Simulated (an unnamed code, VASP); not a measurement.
SiGe in VASP and in the unnamed code

Contents of INCAR:

```
SYSTEM = SiGe
  PREC = Accurate
  ENCUT = 520
  EDIFF = 1E-7
  ISMEAR = 0
  SIGMA = 0.03
  LREAL = .FALSE.
  LASPH = .TRUE.
  NELM = 100
  ALGO = Normal
  ISIF = 2
  LWAVE = .FALSE.
  LCHARG = .TRUE.
  GGA = CA
  LELF = .TRUE.
  LVHAR = .TRUE.
  NBANDS = 26
```

The input KPOINTS:

```
regular mesh
0
G
  12 12 6
  0 0 0
```

POSCAR

```
SiGe
1.0
    3.7031834610      0.0000000000      0.0000000000
   -1.8515917305      3.2070509521      0.0000000000
    0.0000000000      0.0000000000      6.7027620645
Si Ge
2 2
Direct
    0.6666666667      0.3333333333      0.8745031008
    0.3333333333      0.6666666667      0.3745031008
    0.6666666667      0.3333333333      0.5004958992
    0.3333333333      0.6666666667      0.0004958992
```

Input for the unnamed code:

```yaml
crystal:
  lattice:
    - [3.703183461, 0.0, 0.0]
    - [-1.8515917305, 3.2070509521, 0.0]
    - [0.0, 0.0, 6.7027620645]
  atoms:
    - { symbol: Si, position: [0.6666666667, 0.3333333333, 0.8745031008] }
    - { symbol: Si, position: [0.3333333333, 0.6666666667, 0.3745031008] }
    - { symbol: Ge, position: [0.6666666667, 0.3333333333, 0.5004958992] }
    - { symbol: Ge, position: [0.3333333333, 0.6666666667, 0.0004958992] }
basis:
  ecutwfc: 420
kpoints:
  mp_grid: { grid: [12, 12, 6] }
hamiltonian:
  xc: lda
  pseudopotentials: { kind: paw, paw: { folder: soft_1 } }
scf:
  occupations: { method: gaussian, width: 0.03 }
output:
  forces: true
  stress: true
  eigenvalues: true
```

Alike in both runs: task single point; functional LDA; k mesh 12 × 12 × 6; occupations gaussian, width 0.03 eV; no spin polarisation.

|  | VASP | unnamed code |
| --- | --- | --- |
| version | VASP 6.6.1 | unnamed code |
| potentials or method | VASP PAW LDA potentials, release 64 (Si, Ge_d), cutoff 520 eV | scalar-relativistic, plane waves, PAW |
| valence electrons in the cell | 36 | 36 |

```tsv
	VASP	unnamed code	unnamed code less VASP
gap on the k mesh at the Fermi level (eV)	0.12	0.12	-0.001
least direct gap on the mesh (eV)	0.35	0.34	-0.007
pressure (GPa)	5.1	5.0	-0.11
traceless stress, the component that is largest in VASP (GPa)	-12.99	-12.92	+0.070
rms of the force components (eV/Å)	0.497	0.493	-0.0040
```

LDA's correlation is that of Perdew and Zunger in VASP and of Perdew and Wang (1992) in the unnamed code. Atom by atom the forces differ by 0.004 eV/Å (rms over components).

Cost of the runs:

|  | VASP | unnamed code |
| --- | --- | --- |
| wall time | not given | 22 s |
| run on | 1 core | 1 thread |
| processor | AMD EPYC 9R45 (Zen 5) | Arm Neoverse N1 |
| launch command | `mpirun -np 1 vasp_std > vasp.out` | `dft run input.yaml --threads 1 --pin off --max-ram 2048MiB --backend cpu --events-out ev --progress --plain --runs-dir out` |

Each run was timed once on a shared host, so it is rough. A run may also have computed things that aren't shown. The unnamed code was a development build.
